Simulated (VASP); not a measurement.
Here is a VASP 6.6.1 calculation.

File INCAR:

```
ALGO = Normal ; EDIFF = 1E-6
ENCUT = 600 ; GGA = PS
GGA_COMPAT = False ; ISIF = 2
ISMEAR = 0 ; LASPH = True
LCHARG = False ; LREAL = False
LWAVE = False ; NBANDS = 16
NELM = 120 ; PREC = Accurate
SIGMA = 0.02
```

KPOINTS

```
k-points
0
Gamma
  6 6 4
```

POSCAR

```
MgS
1.0
    4.1189890110      0.0000000000      0.0000000000
    0.0000000000      4.1189890110      0.0000000000
    0.0000000000      0.0000000000      5.5164121918
Mg S
2 2
Direct
    0.0000000000      0.0000000000      0.0000000000
    0.5000000000      0.5000000000      0.5000000000
    0.0000000000      0.5000000000      0.2500000000
    0.5000000000      1.0000000000      0.7500000000
```

Potentials or basis: VASP PAW PBE potentials, release 64 (Mg, S).

Launch:

```sh
$ cat potpaw_PBE.64/Mg/POTCAR potpaw_PBE.64/S/POTCAR > POTCAR
$ mpirun -np 1 vasp_std > vasp.out
```

Task: What does it give for the band gap on the k mesh?

Result: 3.05 eV.

Task: Predict the pressure.

Result: -2.1 GPa.

Stress tensor (GPa, compression positive):
```
-2.43  0.00  0.00
 0.00 -2.43  0.00
 0.00  0.00 -1.44
```

Caveat: the PAW data sets were made with another functional, which shifts forces and pressure a little.

Timing: the PBEsol single point behind this (4 atoms in its input) took 42 s of wall time on one MPI rank of Intel Xeon 8481C. The host was shared with other jobs, which can slow a run.
